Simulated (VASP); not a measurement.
# B17SN17 (a cell with a defect) in VASP: notebook

The runs below take B17SN17 (a cell with a defect) through relaxation of the atoms, with PBE.

All numbers are computed with VASP 6.6.1; they aren't measurements. Logs are shortened: lines on timing, memory, paths and dates and some standing lists are left out, and cuts for length are marked.

### Step 1. The cell of the first run

The cell holds a defect, 35 atoms: a = 7.465 Å, b = 7.465 Å, c = 6.495 Å, α = 90.00°, β = 90.00°, γ = 120.00°.

### Step 2. Relaxation of the atoms, PBE

File INCAR:

```
SYSTEM = B17SN17
PREC = Accurate
ENCUT = 520
EDIFF = 1E-6
ISMEAR = 0
SIGMA = 0.01
LREAL = Auto
LASPH = .TRUE.
NELM = 100
ALGO = Normal
ISIF = 2
LWAVE = .FALSE.
LCHARG = .FALSE.
GGA = PE
IBRION = 2
NSW = 100
EDIFFG = -0.03
NELECT = 144.0
```

File KPOINTS:

```
Automatic mesh
0
Gamma
  1 1 1
  0.25 0.25 0.25
```

File POSCAR:

```
B17SN17
1.0
    7.4650312800      0.0000000000      0.0000000000
   -3.7325156400      6.4649067300      0.0000000000
    0.0000000000      0.0000000000      6.4954828800
B N S
17 17 1
Direct
    0.1111111100      0.2222222200      0.2500000000
    0.2222222200      0.1111111100      0.7500000000
    0.1111111100      0.5555555600      0.2500000000
    0.2222222200      0.4444444400      0.7500000000
    0.1111111100      0.8888888900      0.2500000000
    0.2222222200      0.7777777800      0.7500000000
    0.4444444400      0.2222222200      0.2500000000
    0.5555555600      0.1111111100      0.7500000000
    0.4444444400      0.5555555600      0.2500000000
    0.4444444400      0.8888888900      0.2500000000
    0.5555555600      0.7777777800      0.7500000000
    0.7777777800      0.2222222200      0.2500000000
    0.8888888900      0.1111111100      0.7500000000
    0.7777777800      0.5555555600      0.2500000000
    0.8888888900      0.4444444400      0.7500000000
    0.7777777800      0.8888888900      0.2500000000
    0.8888888900      0.7777777800      0.7500000000
    0.1111111100      0.2222222200      0.7500000000
    0.2222222200      0.1111111100      0.2500000000
    0.1111111100      0.5555555600      0.7500000000
    0.2222222200      0.4444444400      0.2500000000
    0.1111111100      0.8888888900      0.7500000000
    0.2222222200      0.7777777800      0.2500000000
    0.5555555600      0.1111111100      0.2500000000
    0.4444444400      0.5555555600      0.7500000000
    0.5555555600      0.4444444400      0.2500000000
    0.4444444400      0.8888888900      0.7500000000
    0.5555555600      0.7777777800      0.2500000000
    0.7777777800      0.2222222200      0.7500000000
    0.8888888900      0.1111111100      0.2500000000
    0.7777777800      0.5555555600      0.7500000000
    0.8888888900      0.4444444400      0.2500000000
    0.7777777800      0.8888888900      0.7500000000
    0.8888888900      0.7777777800      0.2500000000
    0.4444444400      0.2222222200      0.7500000000
```

Potentials or basis: VASP PAW PBE potentials, release 64 (B, N, S).

The run is started by

```
cat potpaw_PBE.64/B/POTCAR potpaw_PBE.64/N/POTCAR potpaw_PBE.64/S/POTCAR > POTCAR
mpirun -np 1 vasp_std > vasp.out
```

OUTCAR:

```text
SYSTEM = B17SN17
   PREC = Accurate
   ENCUT = 520
   EDIFF = 1E-6
   ISMEAR = 0
   LREAL = Auto
   LASPH = .TRUE.
   NELM = 100
   ISIF = 2
   GGA = PE
   IBRION = 2
   NSW = 100
   EDIFFG = -0.03
   NELECT = 144.0

 ion  position               nearest neighbor table
   1  0.111  0.222  0.250-  19 1.44  30 1.44  21 1.44
   2  0.222  0.111  0.750-  18 1.44  35 1.44  22 1.44
   3  0.111  0.556  0.250-  32 1.44  23 1.44  21 1.44
   4  0.222  0.444  0.750-  25 1.44  18 1.44  20 1.44
   5  0.111  0.889  0.250-  23 1.44  34 1.44  19 1.44
   6  0.222  0.778  0.750-  22 1.44  27 1.44  20 1.44
[... 16 lines left out ...]
  23  0.222  0.778  0.250-   5 1.44  10 1.44   3 1.44
  24  0.556  0.111  0.250-  12 1.44  10 1.44   7 1.44
  25  0.444  0.556  0.750-   4 1.44  11 1.44
  26  0.556  0.444  0.250-  14 1.44   7 1.44   9 1.44
  27  0.444  0.889  0.750-   6 1.44   8 1.44  11 1.44
  28  0.556  0.778  0.250-  16 1.44   9 1.44  10 1.44
  29  0.778  0.222  0.750-  13 1.44   8 1.44  15 1.44
  30  0.889  0.111  0.250-  12 1.44   1 1.44  16 1.44
  31  0.778  0.556  0.750-  17 1.44  15 1.44
  32  0.889  0.444  0.250-   3 1.44  12 1.44  14 1.44
  33  0.778  0.889  0.750-  17 1.44  11 1.44  13 1.44
  34  0.889  0.778  0.250-  16 1.44   5 1.44  14 1.44
  35  0.444  0.222  0.750-   2 1.44   8 1.44

  LATTYP: Found a hexagonal cell.
 ALAT       =     7.4650312800
 C/A-ratio  =     0.8701213212

  Lattice vectors:

 A1 = (   7.4650312800,   0.0000000000,   0.0000000000)
 A2 = (  -3.7325156400,   6.4649067300,   0.0000000000)
 A3 = (   0.0000000000,   0.0000000000,   6.4954828800)

Analysis of symmetry for initial positions (statically):
=====================================================================
 Subroutine PRICEL returns:
 Original cell was already a primitive cell.

 Routine SETGRP: Setting up the symmetry group for a
 hexagonal supercell.

 Subroutine GETGRP returns: Found  4 space group operations
 (whereof  1 operations were pure point group operations)
 out of a pool of 24 trial point group operations.

The static configuration has the point symmetry C_1 .
 The point group associated with its full space group is C_2v.

Analysis of symmetry for dynamics (positions and initial velocities):
=====================================================================
 Subroutine PRICEL returns:
 Original cell was already a primitive cell.

 Routine SETGRP: Setting up the symmetry group for a
 hexagonal supercell.

 Subroutine GETGRP returns: Found  4 space group operations
 (whereof  1 operations were pure point group operations)
[... 175 lines left out ...]
   LEPSILON=     F    determine dielectric tensor
   LRPA    =     F    only Hartree local field effects (RPA)
 conjugate gradient relaxation of ions
 non-spin polarized calculation
 Gauss-broadening in eV      SIGMA  =   0.01
  energy-cutoff  :      520.00
  volume of cell :      313.48
 maximum number of plane-waves:      8452
 NGX is ok and might be reduce to    56
   NGX = 27   NGY = 27   NGZ = 25

--------------------------------------- Ionic step        1  -------------------------------------------

 number of electron     143.9999999 magnetization

 Free energy of the ion-electron system (eV)
  ---------------------------------------------------
  ext. energy  EPLUGINS =         0.00000000
  ---------------------------------------------------
  free energy    TOTEN  =      -281.74280762 eV

  energy without entropy =     -281.74280762  energy(sigma->0) =     -281.74280762

------------------------ aborting loop because EDIFF is reached ----------------------------------------

  FORCE on cell =-STRESS in cart. coord.  units (eV):
  Direction    XX          YY          ZZ          XY          YZ          ZX
  --------------------------------------------------------------------------------------
  -------------------------------------------------------------------------------------
  Total       86.3666162     57.1280107     21.2435795      0.0000000      0.0000000      0.0000000
  in kB      441.4191286    291.9808349    108.5757757      0.0000000      0.0000000      0.0000000
  external PRESSURE =     280.6585797 kB  Pullay stress =       0.0000000 kB
[... 188 lines left out ...]
  FREE ENERGIE OF THE ION-ELECTRON SYSTEM (eV)
  ---------------------------------------------------
  free  energy   TOTEN  =      -276.4993772016 eV

  energy  without entropy=     -276.4950774359  energy(sigma->0) =     -276.49722732

[... ionic steps 4 to 17 ...]

--------------------------------------- Ionic step       18  -------------------------------------------

 number of electron     143.9999999 magnetization

------------------------ aborting loop because EDIFF is reached ----------------------------------------
[... 133 lines left out ...]
--------------------------------------- Ionic step       20  -------------------------------------------

 number of electron     143.9999998 magnetization

 Free energy of the ion-electron system (eV)
  ---------------------------------------------------
  ext. energy  EPLUGINS =         0.00000000
  ---------------------------------------------------
  free energy    TOTEN  =      -286.54025456 eV

  energy without entropy =     -286.54025456  energy(sigma->0) =     -286.54025456

 E-fermi :   6.0530     XC(G=0): -10.3528

 val. band max:        6.0067570517   @ k =   0.5000   0.2500   0.2500
 cond. band min:       6.7172635828   @ k =   0.5000   0.2500   0.2500
 fundamental gap:      0.7105065311
 Fermi energy:         6.0530274418

 k-point     1 :       0.2500    0.2500    0.2500
  band No.  band energies     occupation
      1     -15.6363      2.00000
      2     -15.1415      2.00000
      3     -15.0808      2.00000
      4     -14.0104      2.00000
      5     -13.7382      2.00000
      6     -13.7126      2.00000
[... 76 lines left out ...]
     83       9.4390      0.00000
     84       9.8059      0.00000

 k-point     2 :       0.5000    0.2500    0.2500
  band No.  band energies     occupation
      1     -15.6362      2.00000
      2     -15.1421      2.00000
      3     -15.0803      2.00000
      4     -14.0216      2.00000
      5     -13.7411      2.00000
      6     -13.7106      2.00000
[... 76 lines left out ...]
     83       9.6306      0.00000
     84       9.7627      0.00000
 [bands above 84 left out]

------------------------ aborting loop because EDIFF is reached ----------------------------------------

  FORCE on cell =-STRESS in cart. coord.  units (eV):
  Direction    XX          YY          ZZ          XY          YZ          ZX
  --------------------------------------------------------------------------------------
  -------------------------------------------------------------------------------------
  Total       65.5138465     53.4747149     21.3786728      0.0000000      0.0000000      0.0000000
  in kB      334.8407790    273.3088672    109.2662364      0.0000000      0.0000000      0.0000000
  external PRESSURE =     239.1386275 kB  Pullay stress =       0.0000000 kB
[... 50 lines left out ...]
  FREE ENERGIE OF THE ION-ELECTRON SYSTEM (eV)
  ---------------------------------------------------
  free  energy   TOTEN  =      -286.5402545573 eV

  energy  without entropy=     -286.5402545573  energy(sigma->0) =     -286.54025456

 reached required accuracy - stopping structural energy minimisation
```

Run time: 22 min. Hardware: 1 thread of Intel Xeon Platinum 8259CL at 2.50GHz (Skylake/Cascade Lake), shared host; peak memory 0.44 GiB.

What came out:

* Free energy: -286.5403 eV
* Energy gained by relaxing: 137.1 meV/atom
* Ionic steps: 20
* Largest force after relaxing: 0.017 eV/Å

Forces on the atoms (eV/Å):
```
B    0.005  0.006  0.000
B   -0.001 -0.011  0.000
B    0.000  0.002  0.000
B   -0.008 -0.009  0.000
B   -0.001  0.008  0.000
B    0.000  0.003  0.000
B    0.000  0.009  0.000
B    0.001 -0.011  0.000
B    0.005  0.002  0.000
B    0.001  0.008  0.000
B    0.010 -0.004  0.000
B   -0.005  0.006  0.000
B    0.000 -0.005  0.000
B   -0.005  0.002  0.000
B    0.008 -0.009  0.000
B    0.000  0.000  0.000
B   -0.010 -0.004  0.000
N   -0.006  0.003  0.000
N   -0.002  0.004  0.000
N    0.000  0.007  0.000
N   -0.004  0.005  0.000
N   -0.008 -0.009  0.000
N    0.000  0.002  0.000
N    0.002  0.004  0.000
N   -0.014 -0.010  0.000
N    0.000  0.007  0.000
N    0.008 -0.009  0.000
N    0.001  0.010  0.000
N    0.006  0.003  0.000
N    0.000  0.002  0.000
N    0.014 -0.010  0.000
N    0.004  0.005  0.000
N    0.000 -0.003  0.000
N   -0.001  0.010  0.000
S    0.000 -0.016  0.000
```

Step by step:
| step | energy change (eV) | largest force (eV/Å) | pressure (GPa) |
| --- | --- | --- | --- |
| 1 | 0.0000 | 19.8213 | 28.07 |
| 2 | 15.0113 | 18.0690 | 38.24 |
| 3 | 5.2434 | 13.0227 | 31.31 |
| 4 | -1.5429 | 10.6267 | 26.48 |
| 5 | -4.2466 | 2.9968 | 24.50 |
| 6 | -4.2481 | 2.8984 | 24.50 |
| 7 | -3.1091 | 6.7599 | 26.16 |
| 8 | -4.6513 | 1.2664 | 24.45 |
| 9 | -4.7330 | 0.8342 | 23.92 |
| 10 | -4.7402 | 0.5085 | 24.02 |
| 11 | -4.7757 | 0.3939 | 23.91 |
| 12 | -4.7758 | 0.4028 | 23.91 |
| 13 | -4.7861 | 0.3238 | 23.75 |
| 14 | -4.7907 | 0.2056 | 23.80 |
| 15 | -4.7953 | 0.2496 | 23.85 |
| 16 | -4.7955 | 0.1875 | 23.84 |
| 17 | -4.7960 | 0.2112 | 23.95 |
| 18 | -4.7973 | 0.0509 | 23.90 |
| 19 | -4.7972 | 0.0750 | 23.93 |
| 20 | -4.7974 | 0.0167 | 23.91 |

Final structure:
```yaml
crystal:
  lattice:
    - [7.46503, 0.00000, 0.00000]
    - [-3.73252, 6.46491, 0.00000]
    - [0.00000, 0.00000, 6.49548]
  atoms:
    - { symbol: B, position: [0.11145, 0.22242, 0.25000] }
    - { symbol: B, position: [0.20770, 0.10301, 0.75000] }
    - { symbol: B, position: [0.11096, 0.55525, 0.25000] }
    - { symbol: B, position: [0.22406, 0.44757, 0.75000] }
    - { symbol: B, position: [0.11107, 0.88913, 0.25000] }
    - { symbol: B, position: [0.22174, 0.77681, 0.75000] }
    - { symbol: B, position: [0.44516, 0.22366, 0.25000] }
    - { symbol: B, position: [0.56197, 0.10301, 0.75000] }
    - { symbol: B, position: [0.44508, 0.55550, 0.25000] }
    - { symbol: B, position: [0.44473, 0.88913, 0.25000] }
    - { symbol: B, position: [0.54987, 0.76731, 0.75000] }
    - { symbol: B, position: [0.77763, 0.22242, 0.25000] }
    - { symbol: B, position: [0.88566, 0.10465, 0.75000] }
    - { symbol: B, position: [0.77709, 0.55550, 0.25000] }
    - { symbol: B, position: [0.89018, 0.44757, 0.75000] }
    - { symbol: B, position: [0.77767, 0.88868, 0.25000] }
    - { symbol: B, position: [0.88410, 0.76731, 0.75000] }
    - { symbol: N, position: [0.10350, 0.21884, 0.75000] }
    - { symbol: N, position: [0.22212, 0.11110, 0.25000] }
    - { symbol: N, position: [0.11108, 0.55549, 0.75000] }
    - { symbol: N, position: [0.22212, 0.44433, 0.25000] }
    - { symbol: N, position: [0.10837, 0.88558, 0.75000] }
    - { symbol: N, position: [0.22216, 0.77766, 0.25000] }
    - { symbol: N, position: [0.55565, 0.11110, 0.25000] }
    - { symbol: N, position: [0.43526, 0.55729, 0.75000] }
    - { symbol: N, position: [0.55594, 0.44521, 0.25000] }
    - { symbol: N, position: [0.44388, 0.88558, 0.75000] }
    - { symbol: N, position: [0.55569, 0.77811, 0.25000] }
    - { symbol: N, position: [0.78201, 0.21884, 0.75000] }
    - { symbol: N, position: [0.88893, 0.11119, 0.25000] }
    - { symbol: N, position: [0.78870, 0.55729, 0.75000] }
    - { symbol: N, position: [0.88887, 0.44433, 0.25000] }
    - { symbol: N, position: [0.77530, 0.88394, 0.75000] }
    - { symbol: N, position: [0.88908, 0.77811, 0.25000] }
    - { symbol: S, position: [0.46966, 0.27265, 0.75000] }
```

Caveat: the cell carries a net charge on a neutralising background, which shifts energy and pressure; the cell is charged against a uniform background, so pressure and absolute levels hang on convention.

### Step 3. Relaxation of the atoms, PBE

File INCAR:

```
SYSTEM = B17SN17
ALGO = Normal
EDIFF = 1E-6
EDIFFG = -0.03
ENCUT = 520
GGA = PE
IBRION = 2
ISIF = 2
ISMEAR = 0
LASPH = .True.
LCHARG = .False.
LREAL = Auto
LWAVE = .False.
NELM = 60
NSW = 100
PREC = Accurate
SIGMA = 0.01
```

KPOINTS is that of step 2.

POSCAR is that of step 2.

Potentials or basis: VASP PAW PBE potentials, release 64 (B, N, S).

The run is started by

```
cat potpaw_PBE.64/B/POTCAR potpaw_PBE.64/N/POTCAR potpaw_PBE.64/S/POTCAR > POTCAR
mpirun -np 1 vasp_std > vasp.out
```

It took 32 min on 1 thread of Intel Xeon Platinum 8259CL at 2.50GHz (Skylake/Cascade Lake), shared host; peak memory 0.44 GiB.

It converged, with:

| Property | Result |
| --- | --- |
| Free energy | -297.2959 eV |
| Energy gained by relaxing | 193.6 meV/atom |
| Ionic steps | 25 |
| Pressure after relaxing | 8.4 GPa |
| Largest force after relaxing | 0.022 eV/Å |
| Band gap on the k mesh | 2.25 eV |

Forces on the atoms (eV/Å):
```
B   -0.001 -0.004  0.000
B    0.020  0.008  0.000
B    0.000  0.002  0.000
B    0.018  0.003  0.000
B   -0.003 -0.004  0.000
B    0.000  0.002  0.000
B    0.000 -0.001  0.000
B   -0.020  0.008  0.000
B    0.001  0.005  0.000
B    0.003 -0.004  0.000
B    0.010  0.005  0.000
B    0.001 -0.004  0.000
B    0.000 -0.013  0.000
B   -0.001  0.005  0.000
B   -0.018  0.003  0.000
B    0.000 -0.005  0.000
B   -0.010  0.005  0.000
N   -0.007  0.011  0.000
N    0.003  0.004  0.000
N    0.000  0.002  0.000
N   -0.003 -0.003  0.000
N    0.004  0.013  0.000
N    0.000 -0.005  0.000
N   -0.003  0.004  0.000
N   -0.005 -0.018  0.000
N    0.000 -0.007  0.000
N   -0.004  0.013  0.000
N   -0.002 -0.002  0.000
N    0.007  0.011  0.000
N    0.000  0.004  0.000
N    0.005 -0.018  0.000
N    0.003 -0.003  0.000
N    0.000 -0.020  0.000
N    0.002 -0.002  0.000
S    0.000  0.008  0.000
```

Stress tensor (GPa, compression positive):
```
20.31  0.00  0.00
 0.00  0.90  0.00
 0.00  0.00  3.88
```

Step by step:
```
step  energy change (eV)  largest force (eV/Å)  pressure (GPa)
   1              0.0000               19.4293           17.75
   2              6.0904                8.9800           20.82
   3              3.7727                9.0752           21.03
   4             -0.3606                8.9879           17.59
   5             -4.5250                5.3867           13.41
   6             -4.3773                7.1851           13.79
   7             -4.7678                3.7701           13.24
   8             -4.7793                4.1228           13.26
   9             -4.4019                8.6069           12.69
  10             -5.6065                2.9242           12.15
  11             -6.2775                2.7005            9.71
  12             -6.3068                2.1029            9.97
  13             -6.5752                1.9295            8.40
  14             -6.6292                1.2282            8.73
  15             -6.6615                2.2133            7.80
  16             -6.7417                1.0128            8.17
  17             -6.7654                0.3965            8.16
  18             -6.7678                0.2651            8.16
  19             -6.7730                0.2538            8.23
  20             -6.7737                0.2056            8.21
  21             -6.7770                0.1334            8.37
  22             -6.7770                0.1277            8.36
  23             -6.7774                0.1011            8.38
  24             -6.7775                0.0503            8.37
  25             -6.7777                0.0221            8.37
```

Final structure:
```
B N S
1.0
     7.46503    0.00000    0.00000
    -3.73252    6.46491    0.00000
     0.00000    0.00000    6.49548
B N S
17 17 1
Direct
  0.11114 0.22222 0.25000
  0.21108 0.11584 0.75000
  0.11100 0.55533 0.25000
  0.21359 0.44035 0.75000
  0.11108 0.88882 0.25000
  0.22453 0.78239 0.75000
  0.44465 0.22263 0.25000
  0.57142 0.11584 0.75000
  0.44450 0.55538 0.25000
  0.44441 0.88882 0.25000
  0.54884 0.76259 0.75000
  0.77775 0.22222 0.25000
  0.88163 0.09659 0.75000
  0.77754 0.55538 0.25000
  0.89343 0.44035 0.75000
  0.77769 0.88870 0.25000
  0.88042 0.76259 0.75000
  0.09852 0.21687 0.75000
  0.22222 0.11103 0.25000
  0.11318 0.55969 0.75000
  0.22208 0.44423 0.25000
  0.11079 0.89088 0.75000
  0.22216 0.77765 0.25000
  0.55548 0.11103 0.25000
  0.42928 0.53799 0.75000
  0.55566 0.44466 0.25000
  0.44676 0.89088 0.75000
  0.55552 0.77777 0.25000
  0.78502 0.21687 0.75000
  0.88883 0.11100 0.25000
  0.77537 0.53799 0.75000
  0.88882 0.44423 0.25000
  0.77055 0.87443 0.75000
  0.88892 0.77777 0.25000
  0.49059 0.31451 0.75000
```

Levels at points of the mesh, in eV from the valence-band top:
```tsv
k point	band 67	band 68	band 69	band 70	band 71	band 72	band 73	band 74	band 75	band 76
(0.25, 0.25, 0.25)	-0.81	-0.71	-0.50	-0.33	0.00	2.26	4.22	4.32	4.63	5.15
```
